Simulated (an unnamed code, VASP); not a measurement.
One calculation of MgTl2O2, two programs

```
Mg Tl O
1.0
     3.89892    0.00000    0.00000
    -1.94946    3.37657    0.00000
     0.00000    0.00000    7.22153
Mg Tl O
1 2 2
Direct
  0.00000 0.00000 0.00000
  0.33333 0.66667 0.70505
  0.66667 0.33333 0.29495
  0.33333 0.66667 0.38211
  0.66667 0.33333 0.61789
```

Alike in both runs: functional PBE; k mesh 6 × 6 × 4; occupations gaussian, width 0.1 eV; no spin polarisation.

The unnamed code relaxed the structure, and its values are those at the end. VASP's run is a single point on that final structure, the one shown.

|  | VASP | unnamed code |
| --- | --- | --- |
| version | VASP 6.6.1 | unnamed code |
| potentials or method | VASP PAW PBE potentials, release 64 (Mg, Tl_d, O) | scalar-relativistic, plane waves, PAW |
| plane-wave cutoff (eV) | 520 | 420 |
| valence electrons in the cell | 40 | 48 |

```csv
,VASP,unnamed code,unnamed code less VASP
gap on the k mesh at the Fermi level (eV),0.44,0.45,+0.004
least direct gap on the mesh (eV),0.66,0.66,+0.007
pressure (GPa),0.0,0.0,+0.02
rms of the force components (eV/Å),0.016,0.005,-0.0115
```

VASP's potentials hold 40 valence electrons a cell and the unnamed code's 48, so a difference there can come from the potentials and not from the codes.

Neither program's run includes spin-orbit coupling.

Time and hardware:

|  | unnamed code | VASP |
| --- | --- | --- |
| wall time | 102 s | not given |
| run on | 1 thread | 1 core |
| processor | Arm Neoverse V1 | virtual AMD Turin |
| launch command | `dft run input.yaml --threads 1 --pin off --max-ram 2560MiB --backend cpu --events-out ev --progress --plain --runs-dir out` | `mpirun -np 1 vasp_std > vasp.out` |

Each run was timed once on a shared host, so it is rough. The unnamed code's time covers its whole relaxation, of 22 steps. The unnamed code was a development build. These times show the scale of the cost.
